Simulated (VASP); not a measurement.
## Ag: single point with PBE+D4

The system is Ag.

```xyz
1
Lattice="0.0000 2.0300 2.0300 2.0300 0.0000 2.0300 2.0300 2.0300 0.0000" Properties=species:S:1:pos:R:3 pbc="T T T"
Ag    0.0000    0.0000    0.0000
```

| Item | Value |
| --- | --- |
| Program | VASP 6.6.1 |
| Task | single point |
| Functional | PBE |
| Dispersion | D4 |
| Potentials or basis | VASP PAW PBE potentials, release 64 (Ag) |
| Cutoff | 500 eV |
| k mesh | 8 × 8 × 8 |
| Occupations | gaussian, width 0.1 eV |
| Spin | no spin polarisation |
| Dipole correction | no |
| Further INCAR settings | ALGO = Normal; EDIFF = 1e-06; NBANDS = 12 |

The pressure is 2.4 GPa and the band gap on the k mesh is zero (an odd number of electrons rules out a gap without spin polarisation). The dispersion energy per atom is -0.578 eV.

Levels at points of the mesh, in eV from the Fermi level:
```
           k point  band 4  band 5  band 6  band 7  band 8  band 9
(0.00, 0.00, 0.00)   -4.69   -3.62   -3.62   16.24   19.94   19.94
(0.50, 0.00, 0.00)   -2.80   -2.80   -0.27    3.90   15.48   18.25
(0.50, 0.50, 0.00)   -2.58   -2.58    1.77    7.08   10.94   10.94
```

Run time: 7.6 s on 1 thread of Intel Xeon 8481C (shared host), peak memory 0.14 GiB.
